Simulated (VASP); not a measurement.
# MoS2 (Cm) in VASP: a series of runs

The runs below take MoS2 through single point, with PBEsol.

Program: VASP 6.6.1. These are calculated values, not measurements. Logs are shortened: lines on timing, memory, paths and dates and some standing lists are left out, and cuts for length are marked.

### Step 1. The cell of the first run

It takes space group Cm (No. 8, monoclinic). Conventional cell: a = 5.398 Å, b = 3.148 Å, c = 6.604 Å, α = 90.00°, β = 105.44°, γ = 90.00°. Within 3.2 Å of Mo (site symmetry m) lie 6 S at 2.39 to 2.41 Å and 6 Mo at 3.12 to 3.15 Å. Within 3.2 Å of S (site symmetry m) lie 3 Mo at 2.39 to 2.41 Å and 7 S at 3.12 to 3.16 Å. Within 3.2 Å of S (site symmetry m) lie 3 Mo at 2.40 Å and 7 S at 3.12 to 3.16 Å.

### Step 2. Single point, PBEsol

The input, INCAR:

```
SYSTEM = MoS2
ALGO = Normal ; EDIFF = 1E-6
ENCUT = 500 ; GGA = PS
GGA_COMPAT = .FALSE. ; ISIF = 2
ISMEAR = 0 ; ISYM = 0
LASPH = .TRUE. ; LCHARG = .FALSE.
LREAL = .FALSE. ; LWAVE = .FALSE.
NBANDS = 20 ; NELM = 120
PREC = Accurate ; SIGMA = 0.02
```

The input, KPOINTS:

```
k-points
0
G
  9 4 10
  0 0 0
```

The input, POSCAR:

```
MoS2
1.0
    3.1476068041      0.0000000000      0.0000000000
   -1.5738034021      6.4349390669      0.0000000000
    1.5738034021      0.3943384848      2.6700110096
Mo S
1 2
Direct
    0.0000033408      0.0000050112     -0.0000016704
    0.5013758066      0.7520637099      0.7493120967
    0.8320208526      0.2480312788      0.5839895737
```

Potentials or basis: VASP PAW PBE potentials, release 64 (Mo_sv, S).

Command:

```sh
$ cat potpaw_PBE.64/Mo_sv/POTCAR potpaw_PBE.64/S/POTCAR > POTCAR
$ mpirun -np 1 vasp_std > vasp.out
```

OUTCAR:

```text
SYSTEM = MoS2
   EDIFF = 1E-6
   ENCUT = 500
   GGA = PS
   ISIF = 2
   ISMEAR = 0
   ISYM = 0
   LASPH = .TRUE.
   LREAL = .FALSE.
   NELM = 120
   PREC = Accurate

 ion  position               nearest neighbor table
   1  0.000  0.000  1.000-   2 2.39   3 2.40   3 2.40   3 2.40   2 2.41   2 2.41
   2  0.501  0.752  0.749-   1 2.39   1 2.41   1 2.41
   3  0.832  0.248  0.584-   1 2.40   1 2.40   1 2.40

IMPORTANT INFORMATION: All symmetrisations will be switched off!
NOSYMM: (Re-)initialisation of all symmetry stuff for point group C_1.

----------------------------------------------------------------------------------------

                                     Primitive cell

  volume of cell :      54.0802

  direct lattice vectors                    reciprocal lattice vectors
     3.147606804  0.000000000  0.000000000     0.317701690  0.077700813 -0.198740911
    -1.573803402  6.434939067  0.000000000     0.000000000  0.155401627 -0.022951532
     1.573803402  0.394338485  2.670011010     0.000000000  0.000000000  0.374530291

  length of vectors
     3.147606804  6.624597946  3.124310929     0.382713639  0.157087359  0.374530291

  position of ions in fractional coordinates (direct lattice)
     0.000003341  0.000005011  0.999998330
     0.501375807  0.752063710  0.749312097
     0.832020853  0.248031279  0.583989574

  ion indices of the primitive-cell ions
   primitive index   ion index
                 1           1
                 2           2
                 3           3

----------------------------------------------------------------------------------------

 KPOINTS: k-points

Automatic generation of k-mesh.
 Grid dimensions read from file:
 generate k-points for:    9    4   10

 Generating k-lattice:

  Cartesian coordinates                     Fractional coordinates (reciprocal lattice)
     0.035300188  0.008633424 -0.022082323     0.111111111 -0.000000000  0.000000000
     0.000000000  0.038850407 -0.005737883     0.000000000  0.250000000  0.000000000
     0.000000000  0.000000000  0.037453029     0.000000000  0.000000000  0.100000000

  Length of vectors
     0.042523738  0.039271840  0.037453029

  Shift w.r.t. Gamma in fractional coordinates (k-lattice)
     0.000000000  0.000000000  0.000000000

[... 62 lines left out ...]
 SYSTEM =  MoS2
   PREC   = accura    normal or accurate (medium, high low for compatibility)
   ISTART =      0    job   : 0-new  1-cont  2-samecut
   ICHARG =      2    charge: 1-file 2-atom 10-const
   ISPIN  =      1    spin polarized calculation?
   LNONCOLLINEAR =      F non collinear calculations
   LSORBIT =      F    spin-orbit coupling
   LASPH  =      T    aspherical Exc in radial PAW
   ENCUT  =  500.0 eV  36.75 Ry    6.06 a.u.   5.74 12.08  5.70*2*pi/ulx,y,z
   NELM   =    120;   NELMIN=  2; NELMDL= -5     # of ELM steps
   EDIFF  = 0.1E-05   stopping-criterion for ELM
   LREAL  =      F    real-space projection
   EDIFFG = 0.1E-04   stopping-criterion for IOM
   NSW    =      0    number of steps for IOM
   IBRION =     -1    ionic relax: 0-MD 1-quasi-New 2-CG
   NFREE  =      0    steps in history (QN), initial steepest desc. (CG)
   ISIF   =      2    stress and relaxation
   ISYM   =      0    0-nonsym 1-usesym 2-fastsym
   POTIM  = 0.5000    time-step for ionic-motion
   TEBEG  =    0.0;   TEEND  =   0.0 temperature during run
   PSTRESS=    0.0 pullay stress
   NELECT =      26.0000    total number of electrons
   NUPDOWN=      -1.0000    fix difference up-down
   EMIN   =  10.00;   EMAX   =-10.00  energy-range for DOS
   EFERMI =   0.00;   METHOD = LEGACY
   ISMEAR =     0;   SIGMA  =   0.02  broadening in eV -4-tet -1-fermi 0-gaus
   EFERMI_NEDOS =   21; number of points for ismear=-14 and -15
   IALGO  =     38    algorithm
   IMIX   =      4    mixing-type and parameters
     AMIX     =   0.40;   BMIX     =  1.00
     AMIX_MAG =   1.60;   BMIX_MAG =  1.00
  volume/ion in A,a.u.               =      18.03       121.65
  Fermi-wavevector in a.u.,A,eV,Ry     =   1.282488  2.423551 22.378527  1.644775
  Thomas-Fermi vector in A             =   2.414797
   LORBIT       =      0    0 simple, 1 ext, 2 COOP (PROOUT), +10 PAW based schemes
   GGA     = PS    functional components
   LHFCALC =     F    Hartree Fock is set to
   AEXX    =    0.0000 exact exchange contribution
   IVDW    =     0    specifies the selected vdW correction
   LEPSILON=     F    determine dielectric tensor
   LRPA    =     F    only Hartree local field effects (RPA)
 non-spin polarized calculation
 Gauss-broadening in eV      SIGMA  =   0.02
  energy-cutoff  :      500.00
  volume of cell :       54.08
 maximum number of plane-waves:      1386
   NGX = 11   NGY = 25   NGZ = 11

 number of electron      26.0000002 magnetization

 Free energy of the ion-electron system (eV)
  ---------------------------------------------------
  ext. energy  EPLUGINS =         0.00000000
  ---------------------------------------------------
  free energy    TOTEN  =       -23.44101934 eV

  energy without entropy =      -23.44101934  energy(sigma->0) =      -23.44101934

 E-fermi :   7.3258     XC(G=0): -10.8900

 val. band max:        7.0749610316   @ k =   0.0000   0.5000   0.0000
 cond. band min:       8.2037075094   @ k =   0.2222   0.0000   0.4000
 fundamental gap:      1.1287464779
 Fermi energy:         7.3258315036

 k-point     1 :       0.0000    0.0000    0.0000
  band No.  band energies     occupation
      1     -54.0947      2.00000
      2     -28.3084      2.00000
      3     -28.0360      2.00000
      4     -28.0202      2.00000
      5      -7.7051      2.00000
      6      -6.1495      2.00000
[... 541 lines left out ...]
     19      14.6669      0.00000
     20      15.8131      0.00000

 [... further k-points ...]
[... 5 lines left out ...]
  --------------------------------------------------------------------------------------
  -------------------------------------------------------------------------------------
  Total       -0.3362076     -1.0862463      0.3539817      0.0000418     -0.1027843      0.0000426
  in kB       -9.9604760    -32.1811035     10.4870531      0.0012381     -3.0450845      0.0012621
  external PRESSURE =     -10.5515088 kB  Pullay stress =       0.0000000 kB

 VOLUME and BASIS-vectors are now :
 -----------------------------------------------------------------------------
  energy-cutoff  :      500.00
  volume of cell :       54.08
      direct lattice vectors                 reciprocal lattice vectors
     3.147606804  0.000000000  0.000000000     0.317701690  0.077700813 -0.198740911
    -1.573803402  6.434939067  0.000000000     0.000000000  0.155401627 -0.022951532
     1.573803402  0.394338485  2.670011010     0.000000000  0.000000000  0.374530291

 POSITION                                       TOTAL-FORCE (eV/Angst)
 -----------------------------------------------------------------------------------
      1.57380      0.39437      2.67001        -0.000032     -0.004814     -0.065017
      1.57380      5.13497      2.00067         0.000054      0.322395      0.077316
      3.14761      1.82636      1.55926        -0.000022     -0.317581     -0.012299
 -----------------------------------------------------------------------------------
    total drift:                                0.000015     -0.000072      0.000002

  FREE ENERGIE OF THE ION-ELECTRON SYSTEM (eV)
  ---------------------------------------------------
  free  energy   TOTEN  =       -23.4410193351 eV

  energy  without entropy=      -23.4410193351  energy(sigma->0) =      -23.44101934
```

Run time: 1.7 min. Hardware: 1 thread of Intel Xeon (Emerald Rapids), shared host; peak memory 0.29 GiB.

What came out:

```
Free energy            : -23.4410 eV
Pressure               : -1.1 GPa
Largest force          : 0.332 eV/Å
Band gap on the k mesh : 1.13 eV (least direct gap 1.95 eV)
```

Forces on the atoms (eV/Å):
```
Mo   0.000 -0.005 -0.065
S    0.000  0.322  0.077
S    0.000 -0.318 -0.012
```

Caveat: the PAW data sets were made with another functional, which shifts forces and pressure a little; this functional lacks dispersion, which binds layers or chains, so the pressure and a relaxed spacing across them are unreliable.

### Step 3. Single point, PBEsol

This run uses another cell than the first one, of 18.18 Å³/atom.

The input, INCAR:

```
SYSTEM = MoS2
ALGO = Normal
EDIFF = 1E-6
ENCUT = 500
GGA = PS
GGA_COMPAT = .False.
ISIF = 2
ISMEAR = 0
ISYM = 0
LASPH = .True.
LCHARG = .False.
LREAL = .False.
LWAVE = .False.
NBANDS = 20
NELM = 120
PREC = Accurate
SIGMA = 0.02
```

The input, KPOINTS:

```
k-points
0
Gamma
  9 4 10
  0 0 0
```

The input, POSCAR:

```
MoS2
1.0
    3.1476068041      0.0000000015      0.0000029800
   -1.5738033990      6.4349358085     -0.0064765026
    1.5738059301      0.3916516474      2.6918787192
Mo S
1 2
Direct
    0.0001030726      0.0000118406     -0.0001955445
    0.5029848564      0.7553974191      0.7494294224
    0.8303120710      0.2446907402      0.5840661221
```

Potentials or basis: VASP PAW PBE potentials, release 64 (Mo_sv, S).

Command:

```sh
$ cat potpaw_PBE.64/Mo_sv/POTCAR potpaw_PBE.64/S/POTCAR > POTCAR
$ mpirun -np 1 vasp_std > vasp.out
```

OUTCAR:

```text
SYSTEM = MoS2
   EDIFF = 1E-6
   ENCUT = 500
   GGA = PS
   ISIF = 2
   ISMEAR = 0
   ISYM = 0
   LASPH = .True.
   LREAL = .False.
   NELM = 120
   PREC = Accurate

 ion  position               nearest neighbor table
   1  0.000  0.000  1.000-   2 2.39   3 2.39   2 2.39   2 2.39   3 2.39   3 2.39
   2  0.503  0.755  0.749-   1 2.39   1 2.39   1 2.39
   3  0.830  0.245  0.584-   1 2.39   1 2.39   1 2.39

IMPORTANT INFORMATION: All symmetrisations will be switched off!
NOSYMM: (Re-)initialisation of all symmetry stuff for point group C_1.
[... 180 lines left out ...]
      5      -7.8150      2.00000
      6      -6.2204      2.00000
[... 541 lines left out ...]
     19      14.5747      0.00000
     20      15.6858      0.00000

 [... further k-points ...]
[... 5 lines left out ...]
  --------------------------------------------------------------------------------------
  -------------------------------------------------------------------------------------
  Total       -0.1225204     -0.0803770     -0.0022699      0.0000884      0.0015420     -0.0000819
  in kB       -3.5997761     -2.3615585     -0.0666927      0.0025972      0.0453043     -0.0024053
  external PRESSURE =      -2.0093425 kB  Pullay stress =       0.0000000 kB

 VOLUME and BASIS-vectors are now :
 -----------------------------------------------------------------------------
  energy-cutoff  :      500.00
  volume of cell :       54.53
      direct lattice vectors                 reciprocal lattice vectors
     3.147606804  0.000000001  0.000002980     0.317701876  0.077502605 -0.197020436
    -1.573803399  6.434935808 -0.006476503     0.000000021  0.155378958 -0.022606687
     1.573805930  0.391651647  2.691878719    -0.000000352  0.000373747  0.371433589

 POSITION                                       TOTAL-FORCE (eV/Angst)
 -----------------------------------------------------------------------------------
      1.57380      0.39165      2.69135         0.000008      0.000329      0.001815
      1.57381      5.15445      2.01248         0.000003     -0.000080     -0.000043
      3.14761      1.80332      1.57065        -0.000011     -0.000249     -0.001773
 -----------------------------------------------------------------------------------
    total drift:                                0.000021     -0.000062      0.000022

  FREE ENERGIE OF THE ION-ELECTRON SYSTEM (eV)
  ---------------------------------------------------
  free  energy   TOTEN  =       -23.4496882525 eV

  energy  without entropy=      -23.4496882525  energy(sigma->0) =      -23.44968825
```

stdout:

```text
POSCAR found type information on POSCAR MoS
 POSCAR found :  2 types and       3 ions
 scaLAPACK will be used
 -----------------------------------------------------------------------------
|                                                                             |
|                                                                             |
[... 21 lines left out ...]
|     Results are often still useful ...                                      |
|                                                                             |
 -----------------------------------------------------------------------------

 POSCAR, INCAR and KPOINTS ok, starting setup
 FFT: planning ... GRIDC
 FFT: planning ... GRID_SOFT
 FFT: planning ... GRID
 WAVECAR not read
 entering main loop
```

Wall time 98 s (1 thread of Intel Xeon (Emerald Rapids), shared host); peak memory 0.3 GiB.

What came out:

```yaml
Free_energy: -23.4497 eV
Pressure: -0.2 GPa
Band_gap_on_the_k_mesh: 1.13 eV (least direct gap 1.88 eV)
```

Caveat: the PAW data sets were made with another functional, which shifts forces and pressure a little; this functional lacks dispersion, which binds layers or chains, so the pressure and a relaxed spacing across them are unreliable. A k mesh can miss the band edges.
